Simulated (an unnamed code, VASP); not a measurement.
## One calculation of Rh, two programs

File POSCAR:

```
Rh
1.0
    2.7309790400      0.0000000000      0.0000000000
   -1.3654895200      2.3650972300      0.0000000000
    0.0000000000      0.0000000000      4.4284890000
Rh
2
Direct
    0.6666666667      0.3333333333      0.7500000000
    0.3333333333      0.6666666667      0.2500000000
```

File INCAR.step1:

```
PREC = Accurate
ENCUT = 550
ISMEAR = 1
SIGMA = 0.15
LREAL = False
LASPH = True
NELM = 120
NBANDS = 22
GGA = PE
ALGO = Normal
EDIFF = 1E-5
LWAVE = True
LCHARG = False
GGA_COMPAT = False
```

INCAR.step2

```
PREC = Accurate
ENCUT = 550
EDIFF = 1E-6
ISMEAR = 1
SIGMA = 0.15
LREAL = False
LASPH = True
NELM = 120
ALGO = Normal
ISIF = 2
LWAVE = False
LCHARG = False
METAGGA = R2SCAN
LMIXTAU = True
NBANDS = 22
ISTART = 1
GGA_COMPAT = False
```

The input KPOINTS:

```
Automatic mesh
0
Gamma
  3 3 2
```

Input for the unnamed code:

```yaml
crystal:
  lattice:
    - [2.73097904, 0.0, 0.0]
    - [-1.36548952, 2.36509723, 0.0]
    - [0.0, 0.0, 4.428489]
  atoms:
    - { symbol: Rh, position: [0.6666666666666666, 0.3333333333333333, 0.75] }
    - { symbol: Rh, position: [0.3333333333333333, 0.6666666666666666, 0.25] }
basis:
  ecutwfc: 612.25619053473
kpoints:
  mp_grid:
    grid: [3, 3, 2]
hamiltonian:
  xc: r2scan
scf:
  occupations:
    method: cold
    width: 0.15
output:
  forces: true
  stress: true
```

Alike in both runs: task single point; functional r2SCAN; k mesh 3 × 3 × 2; no spin polarisation.

```csv
,VASP,unnamed code
version,VASP 6.6.1,unnamed code
potentials or method,"VASP PAW PBE potentials, release 64 (Rh_pv), cutoff 550 eV","plane waves, PAW"
occupations,"methfessel-paxton of order 1, width 0.15 eV","cold, width 0.15 eV"
valence electrons in the cell,30,34
```

```csv
,VASP,unnamed code,unnamed code less VASP
pressure (GPa),0.9,0.0,-0.94
"traceless stress, the component that is largest in VASP (GPa)",-31.69,-32.60,-0.912
```

VASP's potentials were made for PBE, not for r2SCAN. VASP's potentials hold 30 valence electrons a cell and the unnamed code's 34, so a difference there can come from the potentials and not from the codes.

The k mesh is coarse, so the values compare programs but aren't converged.
